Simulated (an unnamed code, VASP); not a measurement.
**Two plane-wave programs on C**

```
C
1.0
     0.00000    1.77018    1.88937
     1.63775    0.00000    1.88937
     1.63775    1.77018    0.00000
C
2
Direct
  0.50000 0.50000 0.50000
  0.75000 0.75000 0.75000
```

Change from the starting cell: strain +e along x and -e along y -0.0375, strain +e along z and -e/2 along x and y +0.0700.

Alike in both runs: task single point; functional LDA; k mesh 12 × 12 × 12; occupations gaussian, width 0.05 eV; no spin polarisation.

|  | VASP | unnamed code |
| --- | --- | --- |
| version | VASP 6.6.1 | unnamed code |
| potentials or method | VASP PAW LDA potentials, release 64 (C), cutoff 520 eV | scalar-relativistic, plane waves, PAW |
| valence electrons in the cell | 8 | 8 |

|  | VASP | unnamed code | unnamed code less VASP |
| --- | --- | --- | --- |
| gap on the k mesh at the Fermi level (eV) | 1.46 | 1.48 | +0.012 |
| least direct gap on the mesh (eV) | 3.84 | 3.84 | -0.002 |
| pressure (GPa) | 4.3 | 2.6 | -1.70 |
| traceless stress, the component that is largest in VASP (GPa) | -70.37 | -70.48 | -0.109 |

LDA's correlation is that of Perdew and Zunger in VASP and of Perdew and Wang (1992) in the unnamed code.

Time and hardware:

|  | VASP | unnamed code |
| --- | --- | --- |
| wall time | not given | 1.8 s |
| run on | 1 core | 1 thread |
| processor | Intel Xeon 8259CL | Arm Neoverse V2 |
| launch command | `mpirun -np 1 vasp_std > vasp.out` | `dft run input.yaml --threads 1 --pin off --max-ram 2048MiB --backend cpu --events-out ev --progress --plain --runs-dir out` |

Each run was timed once on a shared host, so it is rough. A time includes anything else that the run computed. The unnamed code was a development build. These times show the scale of the cost.
